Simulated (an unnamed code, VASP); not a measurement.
## Cr: VASP beside the unnamed code

```
CELL_PARAMETERS angstrom
0.00000 1.81674 1.81674
1.81674 0.00000 1.81674
1.81674 1.81674 0.00000
ATOMIC_POSITIONS crystal
Cr 0.00000 0.00000 0.00000
```

Alike in both runs: task relaxation of cell and atoms; functional LDA; k mesh 15 × 15 × 15; occupations fermi-dirac, width 0.1 eV; no spin polarisation.

|  | VASP | unnamed code |
| --- | --- | --- |
| version | VASP 6.6.1 | unnamed code |
| potentials or method | VASP PAW LDA potentials, release 64 (Cr_pv), cutoff 500 eV | plane waves (420 eV) with PAW, scalar-relativistic |
| valence electrons in the cell | 12 | 14 |

```tsv
	VASP	unnamed code	unnamed code less VASP
relaxed volume (Å³/atom)	11.15	11.14	-0.005
relaxed cell length with the largest relative difference (Å)	2.507	2.507	-0.0004
```

LDA's correlation is that of Perdew and Zunger in VASP and of Perdew and Wang (1992) in the unnamed code. VASP's potentials hold 12 valence electrons a cell and the unnamed code's 14, so a difference there can come from the potentials and not from the codes.
